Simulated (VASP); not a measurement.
# MgF2 (P4_2/mnm) in VASP: notebook

Runs on MgF2. Level: PBE. Tasks: single point.

All numbers are computed with VASP 6.6.1; they aren't measurements. Logs are shortened: lines on timing, memory, paths and dates and some standing lists are left out, and cuts for length are marked.

## 1. The cell of the first run

It takes space group P4_2/mnm (No. 136, tetragonal). Conventional cell: a = 4.486 Å, b = 4.486 Å, c = 3.194 Å, α = 90.00°, β = 90.00°, γ = 90.00°. Within 2.6 Å of Mg (site symmetry mmm) lie 6 F at 1.93 to 2.02 Å. Within 2.6 Å of F (site symmetry m2m) lie 3 Mg at 1.93 to 2.02 Å and 1 F at 2.48 Å.

## 2. Single point, PBE

INCAR

```
PREC = Accurate
ENCUT = 840
EDIFF = 1E-6
ISMEAR = 0
SIGMA = 0.02
LREAL = False
LASPH = True
NELM = 120
ALGO = Normal
ISIF = 2
LWAVE = False
LCHARG = False
GGA = PE
NBANDS = 33
GGA_COMPAT = False
```

KPOINTS

```
Automatic mesh
0
Gamma
  6 6 8
```

POSCAR

```
MgF2
1.0
    4.4861899013      0.0000000000      0.0000000000
    0.0000000000      4.4861899013      0.0000000000
    0.0000000000      0.0000000000      3.1941528983
Mg F
2 4
Direct
    0.5000000000      0.5000000000      0.5000000000
    0.0000000000      0.0000000000      0.0000000000
    0.6952986136      0.6952986136      0.0000000000
    0.8047013864      0.1952986136      0.5000000000
    0.3047013864      0.3047013864      0.0000000000
    0.1952986136      0.8047013864      0.5000000000
```

Potentials or basis: VASP PAW PBE potentials, release 64 (Mg_sv, F).

Started as:

```
$ cat potpaw_PBE.64/Mg_sv/POTCAR potpaw_PBE.64/F/POTCAR > POTCAR
$ mpirun -np 1 vasp_std > vasp.out
```

OUTCAR:

```text
PREC = Accurate
   ENCUT = 840
   EDIFF = 1E-6
   ISMEAR = 0
   LREAL = False
   LASPH = True
   NELM = 120
   ISIF = 2
   GGA = PE

 ion  position               nearest neighbor table
   1  0.500  0.500  0.500-   4 1.93   6 1.93   5 2.02   3 2.02   3 2.02   5 2.02
   2  0.000  0.000  0.000-   3 1.93   5 1.93   4 2.02   6 2.02   4 2.02   6 2.02
   3  0.695  0.695  0.000-   2 1.93   1 2.02   1 2.02
   4  0.805  0.195  0.500-   1 1.93   2 2.02   2 2.02
   5  0.305  0.305  0.000-   2 1.93   1 2.02   1 2.02
   6  0.195  0.805  0.500-   1 1.93   2 2.02   2 2.02

  LATTYP: Found a simple tetragonal cell.
 ALAT       =     4.4861899013
 C/A-ratio  =     0.7119968099

  Lattice vectors:

 A1 = (   4.4861899013,   0.0000000000,   0.0000000000)
 A2 = (   0.0000000000,   4.4861899013,   0.0000000000)
 A3 = (   0.0000000000,   0.0000000000,   3.1941528983)

Analysis of symmetry for initial positions (statically):
=====================================================================
 Subroutine PRICEL returns:
 Original cell was already a primitive cell.

 Routine SETGRP: Setting up the symmetry group for a
 simple tetragonal supercell.

 Subroutine GETGRP returns: Found 16 space group operations
 (whereof  8 operations were pure point group operations)
 out of a pool of 16 trial point group operations.

The static configuration has the point symmetry D_2h.
 The point group associated with its full space group is D_4h.

Analysis of symmetry for dynamics (positions and initial velocities):
=====================================================================
 Subroutine PRICEL returns:
 Original cell was already a primitive cell.

 Routine SETGRP: Setting up the symmetry group for a
 simple tetragonal supercell.

 Subroutine GETGRP returns: Found 16 space group operations
 (whereof  8 operations were pure point group operations)
 out of a pool of 16 trial point group operations.

The dynamic configuration has the point symmetry D_2h.
 The point group associated with its full space group is D_4h.

 Subroutine INISYM returns: Found 16 space group operations
 (whereof  8 operations are pure point group operations),
 and found     1 'primitive' translations

----------------------------------------------------------------------------------------

                                     Primitive cell

  volume of cell :      64.2852

  direct lattice vectors                    reciprocal lattice vectors
     4.486189901  0.000000000  0.000000000     0.222906302  0.000000000  0.000000000
     0.000000000  4.486189901  0.000000000     0.000000000  0.222906302  0.000000000
     0.000000000  0.000000000  3.194152898     0.000000000  0.000000000  0.313072051

  length of vectors
     4.486189901  4.486189901  3.194152898     0.222906302  0.222906302  0.313072051

  position of ions in fractional coordinates (direct lattice)
     0.500000000  0.500000000  0.500000000
     0.000000000  0.000000000  0.000000000
     0.695298614  0.695298614  0.000000000
     0.804701386  0.195298614  0.500000000
     0.304701386  0.304701386  0.000000000
     0.195298614  0.804701386  0.500000000

  ion indices of the primitive-cell ions
   primitive index   ion index
                 1           1
                 2           2
                 3           3
                 4           4
                 5           5
                 6           6

----------------------------------------------------------------------------------------

 KPOINTS: Automatic mesh

Automatic generation of k-mesh.
 Grid dimensions read from file:
 generate k-points for:    6    6    8

 Generating k-lattice:

  Cartesian coordinates                     Fractional coordinates (reciprocal lattice)
     0.037151050  0.000000000  0.000000000     0.166666667  0.000000000  0.000000000
     0.000000000  0.037151050  0.000000000     0.000000000  0.166666667  0.000000000
     0.000000000  0.000000000  0.039134006     0.000000000  0.000000000  0.125000000

  Length of vectors
     0.037151050  0.037151050  0.039134006

  Shift w.r.t. Gamma in fractional coordinates (k-lattice)
     0.000000000  0.000000000  0.000000000

 Subroutine IBZKPT returns following result:
 ===========================================

 Found     50 irreducible k-points:

 Following reciprocal coordinates:
            Coordinates               Weight
  0.000000  0.000000  0.000000      1.000000
  0.166667  0.000000  0.000000      4.000000
  0.333333  0.000000  0.000000      4.000000
  0.500000  0.000000  0.000000      2.000000
  0.166667  0.166667  0.000000      4.000000
  0.333333  0.166667  0.000000      8.000000
[... 16 lines left out ...]
  0.333333  0.000000  0.250000      8.000000
  0.500000  0.000000  0.250000      4.000000
 [... further k-points ...]
   k-points           NKPTS =     50   k-points in BZ     NKDIM =     50   number of bands    NBANDS=     33
   number of dos      NEDOS =    301   number of ions     NIONS =      6
   total plane-waves  NPLWV =  52920
   dimension x,y,z NGX =    42 NGY =   42 NGZ =   30
   dimension x,y,z NGXF=    84 NGYF=   84 NGZF=   60
   ions per type =               2   4
   NGX,Y,Z   is equivalent  to a cutoff of  15.56, 15.56, 15.61 a.u.
   NGXF,Y,Z  is equivalent  to a cutoff of  31.13, 31.13, 31.23 a.u.
 SYSTEM =  unknown system
   PREC   = accura    normal or accurate (medium, high low for compatibility)
   ISTART =      0    job   : 0-new  1-cont  2-samecut
   ICHARG =      2    charge: 1-file 2-atom 10-const
   ISPIN  =      1    spin polarized calculation?
   LNONCOLLINEAR =      F non collinear calculations
   LSORBIT =      F    spin-orbit coupling
   LASPH  =      T    aspherical Exc in radial PAW
   ENCUT  =  840.0 eV  61.74 Ry    7.86 a.u.  10.60 10.60  7.55*2*pi/ulx,y,z
   NELM   =    120;   NELMIN=  2; NELMDL= -5     # of ELM steps
   EDIFF  = 0.1E-05   stopping-criterion for ELM
   LREAL  =      F    real-space projection
   EDIFFG = 0.1E-04   stopping-criterion for IOM
   NSW    =      0    number of steps for IOM
   IBRION =     -1    ionic relax: 0-MD 1-quasi-New 2-CG
   NFREE  =      0    steps in history (QN), initial steepest desc. (CG)
   ISIF   =      2    stress and relaxation
   ISYM   =      2    0-nonsym 1-usesym 2-fastsym
   POTIM  = 0.5000    time-step for ionic-motion
   TEBEG  =    0.0;   TEEND  =   0.0 temperature during run
   PSTRESS=    0.0 pullay stress
   NELECT =      48.0000    total number of electrons
   NUPDOWN=      -1.0000    fix difference up-down
   EMIN   =  10.00;   EMAX   =-10.00  energy-range for DOS
   EFERMI =   0.00;   METHOD = LEGACY
   ISMEAR =     0;   SIGMA  =   0.02  broadening in eV -4-tet -1-fermi 0-gaus
   EFERMI_NEDOS =   21; number of points for ismear=-14 and -15
   IALGO  =     38    algorithm
   IMIX   =      4    mixing-type and parameters
     AMIX     =   0.40;   BMIX     =  1.00
     AMIX_MAG =   1.60;   BMIX_MAG =  1.00
  volume/ion in A,a.u.               =      10.71        72.30
  Fermi-wavevector in a.u.,A,eV,Ry     =   1.485200  2.806621 30.011985  2.205819
  Thomas-Fermi vector in A             =   2.598641
   LORBIT       =      0    0 simple, 1 ext, 2 COOP (PROOUT), +10 PAW based schemes
   GGA     = PE    functional components
   LHFCALC =     F    Hartree Fock is set to
   AEXX    =    0.0000 exact exchange contribution
   IVDW    =     0    specifies the selected vdW correction
   LEPSILON=     F    determine dielectric tensor
   LRPA    =     F    only Hartree local field effects (RPA)
 non-spin polarized calculation
 Gauss-broadening in eV      SIGMA  =   0.02
  energy-cutoff  :      840.00
  volume of cell :       64.29
 maximum number of plane-waves:      3586
   NGX = 21   NGY = 21   NGZ = 15

 number of electron      47.9999970 magnetization

 Free energy of the ion-electron system (eV)
  ---------------------------------------------------
  ext. energy  EPLUGINS =         0.00000000
  ---------------------------------------------------
  free energy    TOTEN  =       -31.32303378 eV

  energy without entropy =      -31.32303378  energy(sigma->0) =      -31.32303378

 E-fermi :  -0.9046     XC(G=0):  -9.9952

 val. band max:       -1.2594203633   @ k =   0.0000   0.0000   0.0000
 cond. band min:       5.8541247136   @ k =   0.0000   0.0000   0.0000
 fundamental gap:      7.1135450769
 Fermi energy:        -0.9046488948

 k-point     1 :       0.0000    0.0000    0.0000
  band No.  band energies     occupation
      1     -71.9936      2.00000
      2     -71.9922      2.00000
      3     -38.7896      2.00000
      4     -38.7896      2.00000
      5     -38.7469      2.00000
      6     -38.7469      2.00000
[... 25 lines left out ...]
     32      17.5847      0.00000
     33      17.9132      0.00000

 k-point     2 :       0.1667    0.0000    0.0000
  band No.  band energies     occupation
      1     -71.9936      2.00000
      2     -71.9923      2.00000
      3     -38.7890      2.00000
      4     -38.7890      2.00000
      5     -38.7476      2.00000
      6     -38.7475      2.00000
[... 25 lines left out ...]
     32      17.6239      0.00000
     33      17.7163      0.00000

 k-point     3 :       0.3333    0.0000    0.0000
  band No.  band energies     occupation
      1     -71.9933      2.00000
      2     -71.9926      2.00000
      3     -38.7880      2.00000
      4     -38.7879      2.00000
      5     -38.7488      2.00000
      6     -38.7487      2.00000
[... 25 lines left out ...]
     32      17.2113      0.00000
     33      17.7847      0.00000

 k-point     4 :       0.5000    0.0000    0.0000
  band No.  band energies     occupation
      1     -71.9929      2.00000
      2     -71.9929      2.00000
      3     -38.7873      2.00000
      4     -38.7873      2.00000
      5     -38.7494      2.00000
      6     -38.7494      2.00000
[... 673 lines left out ...]
     32      16.2666      0.00000
     33      16.8651      0.00000

 k-point    23 :       0.3333    0.0000    0.2500
  band No.  band energies     occupation
      1     -71.9926      2.00000
      2     -71.9920      2.00000
      3     -38.7844      2.00000
      4     -38.7842      2.00000
      5     -38.7578      2.00000
      6     -38.7570      2.00000
[... 25 lines left out ...]
     32      15.5878      0.00000
     33      16.1730      0.00000

 k-point    24 :       0.5000    0.0000    0.2500
  band No.  band energies     occupation
      1     -71.9924      2.00000
      2     -71.9924      2.00000
      3     -38.7841      2.00000
      4     -38.7841      2.00000
      5     -38.7583      2.00000
      6     -38.7583      2.00000
[... 25 lines left out ...]
     32      15.2582      0.00000
     33      16.6083      0.00000

 [... further k-points ...]

------------------------ aborting loop because EDIFF is reached ----------------------------------------

  FORCE on cell =-STRESS in cart. coord.  units (eV):
  Direction    XX          YY          ZZ          XY          YZ          ZX
  --------------------------------------------------------------------------------------
  -------------------------------------------------------------------------------------
  Total        3.5725316      3.5725316      0.0247751      0.0000000      0.0000000      0.0000000
  in kB       89.0380525     89.0380525      0.6174698      0.0000000      0.0000000      0.0000000
  external PRESSURE =      59.5645250 kB  Pullay stress =       0.0000000 kB

 VOLUME and BASIS-vectors are now :
 -----------------------------------------------------------------------------
  energy-cutoff  :      840.00
  volume of cell :       64.29
      direct lattice vectors                 reciprocal lattice vectors
     4.486189901  0.000000000  0.000000000     0.222906302  0.000000000  0.000000000
     0.000000000  4.486189901  0.000000000     0.000000000  0.222906302  0.000000000
     0.000000000  0.000000000  3.194152898     0.000000000  0.000000000  0.313072051

 POSITION                                       TOTAL-FORCE (eV/Angst)
 -----------------------------------------------------------------------------------
      2.24309      2.24309      1.59708         0.000000      0.000000      0.000000
      0.00000      0.00000      0.00000         0.000000      0.000000      0.000000
      3.11924      3.11924      0.00000        -0.003025     -0.003025      0.000000
      3.61004      0.87615      1.59708         0.003025     -0.003025      0.000000
      1.36695      1.36695      0.00000         0.003025      0.003025     -0.000000
      0.87615      3.61004      1.59708        -0.003025      0.003025      0.000000
 -----------------------------------------------------------------------------------
    total drift:                                0.000000     -0.000000     -0.000000

  FREE ENERGIE OF THE ION-ELECTRON SYSTEM (eV)
  ---------------------------------------------------
  free  energy   TOTEN  =       -31.3230337760 eV

  energy  without entropy=      -31.3230337760  energy(sigma->0) =      -31.32303378
```

Run time: 4.4 min. Hardware: 1 thread of Intel Xeon Platinum 8259CL at 2.50GHz (Skylake/Cascade Lake), shared host; peak memory 0.31 GiB.

What came out:

* Free energy: -31.3230 eV
* Pressure: 6.0 GPa
* Largest force: 0.004 eV/Å
* Band gap on the k mesh: 7.11 eV

Forces in eV/Å, atoms in the order of the input:
```
Mg   0.000  0.000  0.000
Mg   0.000  0.000  0.000
F   -0.003 -0.003  0.000
F    0.003 -0.003  0.000
F    0.003  0.003  0.000
F   -0.003  0.003  0.000
```

Caveat: the stress differs along the axes, from 0 to 9 GPa.

## 3. Single point, PBE (biaxial strain in the a-b plane: -4.5 %, then relaxed in part)

INCAR

```
SYSTEM = MgF2
  PREC = Accurate
  ENCUT = 840
  EDIFF = 1E-6
  ISMEAR = 0
  SIGMA = 0.02
  LREAL = .FALSE.
  LASPH = .TRUE.
  NELM = 120
  ALGO = Normal
  ISIF = 2
  LWAVE = .FALSE.
  LCHARG = .FALSE.
  GGA = PE
  NBANDS = 33
  GGA_COMPAT = .FALSE.
```

KPOINTS

```
Automatic mesh
0
G
  6 6 8
  0 0 0
```

POSCAR is that of step 2.

Potentials or basis: VASP PAW PBE potentials, release 64 (Mg_sv, F).

Started as:

```
$ cat potpaw_PBE.64/Mg_sv/POTCAR potpaw_PBE.64/F/POTCAR > POTCAR
$ mpirun -np 1 vasp_std > vasp.out
```

Wall time 2.6 min (1 thread of Intel Xeon Platinum 8259CL at 2.50GHz (Skylake/Cascade Lake), shared host); peak memory 0.31 GiB.

It converged, with:

```
Free energy            : -31.3230 eV
Pressure               : 6.0 GPa
Largest force          : 0.004 eV/Å
Band gap on the k mesh : 7.11 eV
```

Forces on the atoms (eV/Å):
```
Mg   0.000  0.000  0.000
Mg   0.000  0.000  0.000
F   -0.003 -0.003  0.000
F    0.003 -0.003  0.000
F    0.003  0.003  0.000
F   -0.003  0.003  0.000
```

Stress tensor (GPa, compression positive):
```
8.90 0.00 0.00
0.00 8.90 0.00
0.00 0.00 0.06
```

Levels at points of the mesh, in eV from the valence-band top:
```tsv
k point	band 20	band 21	band 22	band 23	band 24	band 25	band 26	band 27	band 28	band 29
(0.00, 0.00, 0.00)	-1.31	-0.76	-0.23	-0.23	0.00	7.11	12.21	12.21	13.22	14.73
(0.50, 0.00, 0.00)	-1.24	-1.03	-1.03	-0.35	-0.35	9.60	9.60	13.35	13.35	16.16
(0.50, 0.50, 0.00)	-1.38	-0.83	-0.83	-0.65	-0.65	11.39	11.39	11.39	11.39	17.95
(0.00, 0.00, 0.50)	-1.22	-1.20	-1.20	-0.81	-0.81	11.61	11.61	14.72	14.72	15.57
(0.50, 0.00, 0.50)	-1.24	-0.64	-0.64	-0.60	-0.60	12.76	12.76	13.26	13.26	16.14
(0.50, 0.50, 0.50)	-1.18	-0.53	-0.53	-0.40	-0.40	13.31	13.31	13.69	13.69	14.41
```

Caveat: the cell differs from its parent crystal (biaxial strain in the a-b plane: -4.5 %, then relaxed in part); the stress differs along the axes, from 0 to 9 GPa. A k mesh can miss the band edges.

## 4. Single point, PBE (biaxial strain in the a-b plane: +1.5 %, then relaxed in part)

INCAR

```
SYSTEM = MgF2
ALGO = Normal
EDIFF = 1E-6
ENCUT = 840
GGA = PE
GGA_COMPAT = .False.
ISIF = 2
ISMEAR = 0
LASPH = .True.
LCHARG = .False.
LREAL = .False.
LWAVE = .False.
NBANDS = 33
NELM = 120
PREC = Accurate
SIGMA = 0.02
```

KPOINTS

```
k-points
0
Gamma
  6 6 8
  0 0 0
```

POSCAR

```
MgF2
1.0
    4.7680447642      0.0000000000      0.0000000000
    0.0000000000      4.7680447642      0.0000000000
    0.0000000000      0.0000000000      3.0661985874
Mg F
2 4
Direct
    0.5000000000      0.5000000000      0.5000000000
    0.0000000000      0.0000000000      0.0000000000
    0.6960669918      0.6960669918      0.0000000000
    0.8039330082      0.1960669918      0.5000000000
    0.3039330082      0.3039330082      0.0000000000
    0.1960669918      0.8039330082      0.5000000000
```

Started as:

```
$ cat potpaw_PBE.64/Mg_sv/POTCAR potpaw_PBE.64/F/POTCAR > POTCAR
$ mpirun -np 1 vasp_std > vasp.out
```

Wall time 2.3 min (1 thread of Intel Xeon Platinum 8259CL at 2.50GHz (Skylake/Cascade Lake), shared host); peak memory 0.35 GiB.

It converged, with:

```yaml
Free_energy: -31.4794 eV
Pressure: -1.6 GPa
Largest_force: 0.014 eV/Å
Band_gap_on_the_k_mesh: 6.71 eV
```

Forces in eV/Å, atoms in the order of the input:
```
Mg   0.000  0.000  0.000
Mg   0.000  0.000  0.000
F    0.010  0.010  0.000
F   -0.010  0.010  0.000
F   -0.010 -0.010  0.000
F    0.010 -0.010  0.000
```

Stress tensor (GPa, compression positive):
```
-2.45  0.00  0.00
 0.00 -2.45  0.00
 0.00  0.00  0.12
```

Levels at points of the mesh, in eV from the valence-band top:
```tsv
k point	band 22	band 23	band 24	band 25	band 26	band 27
(0.00, 0.00, 0.00)	-0.33	-0.33	0.00	6.71	11.89	11.89
(0.50, 0.00, 0.00)	-0.90	-0.36	-0.36	9.03	9.03	13.14
(0.50, 0.50, 0.00)	-0.89	-0.73	-0.73	10.56	10.56	10.88
(0.00, 0.00, 0.50)	-1.00	-0.78	-0.78	11.43	11.43	14.64
(0.50, 0.00, 0.50)	-0.70	-0.61	-0.61	12.30	12.30	12.94
(0.50, 0.50, 0.50)	-0.56	-0.48	-0.48	12.61	12.61	13.01
```

Caveat: the cell differs from its parent crystal (biaxial strain in the a-b plane: +1.5 %, then relaxed in part). A k mesh can miss the band edges.
